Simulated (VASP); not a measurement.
A run of VASP 6.6.1:

INCAR

```
SYSTEM = LiBe
ALGO = Normal
EDIFF = 1E-6
ENCUT = 750
GGA = PE
GGA_COMPAT = .FALSE.
ISIF = 2
ISMEAR = 0
LASPH = .TRUE.
LCHARG = .TRUE.
LELF = .TRUE.
LREAL = .FALSE.
LVHAR = .TRUE.
LWAVE = .FALSE.
NBANDS = 13
NELM = 120
PREC = Accurate
SIGMA = 0.05
```

The input KPOINTS:

```
k-points
0
G
  19 12 8
  0 0 0
```

The input POSCAR:

```
LiBe
1.0
    2.2959861536      0.0000000000      0.0000000000
    0.0000000000      3.6127729800      0.0000000000
   -0.4017425219      0.0000000000      5.5135259934
Be Li
2 2
Direct
    0.2689720000      0.7578760000      0.4242710000
    0.7681370000      0.2360690000      0.5659350000
    0.2778440000      0.7688110000      0.8468290000
    0.7391970000      0.2588130000      0.1610870000
```

Potentials or basis: VASP PAW PBE potentials, release 64 (Be, Li_sv).

Run with:

```bash
$ cat potpaw_PBE.64/Be/POTCAR potpaw_PBE.64/Li_sv/POTCAR > POTCAR
$ mpirun -np 1 vasp_std > vasp.out
```

Hardware: 1 thread of AMD EPYC 7R43 64-Core Processor (Zen 3), on a shared host.

Estimate the wall time of this run.

Run time: 20 min on 1 thread of AMD EPYC 7R43 64-Core Processor (Zen 3), on a shared host, peak memory 0.77 GiB. Counts: scf iterations 12, k points 914.
